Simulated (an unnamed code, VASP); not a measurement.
# SnPb2O3 in VASP and in the unnamed code

File INCAR:

```
ALGO = Normal
EDIFF = 1E-7
ENCUT = 520
GGA = PE
ISIF = 2
ISMEAR = 0
LASPH = True
LCHARG = True
LELF = True
LREAL = False
LVHAR = True
LWAVE = False
NBANDS = 72
NELM = 100
PREC = Accurate
SIGMA = 0.1
```

The input KPOINTS:

```
k-points
0
Gamma
  4 4 1
```

Contents of POSCAR:

```
SnPb2O3
1.0
    3.9853943224      0.0000000000      0.0000000000
    0.0000000000      3.9853943224      0.0000000000
    0.0000000000      0.0000000000     16.3907377660
Sn Pb O
2 4 6
Direct
    0.5000000000      1.0000000000      0.9163634890
    0.0000000000      0.5000000000      0.0836365110
    0.5000000000      0.0000000000      0.2262794428
    0.5000000000      1.0000000000      0.5742540567
    0.0000000000      0.5000000000      0.4257459433
    0.0000000000      0.5000000000      0.7737205572
    0.5000000000      0.5000000000      0.8483132610
    0.5000000000      0.5000000000      0.1516867390
    0.5000000000      0.5000000000      0.5000000000
    0.0000000000      0.0000000000      0.8483132610
    0.0000000000      0.0000000000      0.1516867390
    0.0000000000      0.0000000000      0.5000000000
```

Input for the unnamed code:

```yaml
crystal:
  lattice:
    - [3.9853943224, 0.0, 0.0]
    - [0.0, 3.9853943224, 0.0]
    - [0.0, 0.0, 16.390737766]
  atoms:
    - { symbol: Sn, position: [0.5, 1.0, 0.916363489] }
    - { symbol: Sn, position: [0.0, 0.5, 0.083636511] }
    - { symbol: Pb, position: [0.5, 0.0, 0.2262794428] }
    - { symbol: Pb, position: [0.5, 1.0, 0.5742540567] }
    - { symbol: Pb, position: [0.0, 0.5, 0.4257459433] }
    - { symbol: Pb, position: [0.0, 0.5, 0.7737205572] }
    - { symbol: O, position: [0.5, 0.5, 0.848313261] }
    - { symbol: O, position: [0.5, 0.5, 0.151686739] }
    - { symbol: O, position: [0.5, 0.5, 0.5] }
    - { symbol: O, position: [0.0, 0.0, 0.848313261] }
    - { symbol: O, position: [0.0, 0.0, 0.151686739] }
    - { symbol: O, position: [0.0, 0.0, 0.5] }
basis:
  ecutwfc: 420
kpoints:
  mp_grid: { grid: [4, 4, 1] }
hamiltonian:
  xc: pbe
scf:
  occupations: { method: gaussian, width: 0.1 }
  lower_state_search: "off"
output:
  forces: true
  stress: true
  eigenvalues: true
```

Alike in both runs: task single point; functional PBE; k mesh 4 × 4 × 1; occupations gaussian, width 0.1 eV; no spin polarisation.

|  | VASP | unnamed code |
| --- | --- | --- |
| version | VASP 6.6.1 | unnamed code |
| potentials or method | VASP PAW PBE potentials, release 64 (Sn_d, Pb_d, O) | scalar-relativistic, plane waves, PAW |
| plane-wave cutoff (eV) | 520 | 420 |
| valence electrons in the cell | 120 | 120 |

The unnamed code gave:

| Property | Result |
| --- | --- |
| gap on the k mesh at the Fermi level (eV) | 1.30 |
| least direct gap on the mesh (eV) | 1.53 |
| pressure (GPa) | 0.0 |
| rms of the force components (eV/Å) | 0.003 |

Question: Estimate VASP's values.

Answer: gap on the k mesh at the Fermi level (eV): 1.30; least direct gap on the mesh (eV): 1.51; pressure (GPa): 0.1; rms of the force components (eV/Å): 0.019.

Atom by atom the forces differ by 0.021 eV/Å (rms over components).

Neither program's run includes spin-orbit coupling.

Cost of the runs:

- unnamed code: 2.4 s of wall time on 1 thread of an AMD EPYC 9R45 (Zen 5), started by `dft run input.yaml --threads 1 --pin off --max-ram 2560MiB --backend cpu --events-out ev --progress --plain --runs-dir out`.

Each time is that of a single run on a host shared with other jobs, which can slow it. A run may also have computed things that aren't shown. The unnamed code was a development build. These times show the scale of the cost.
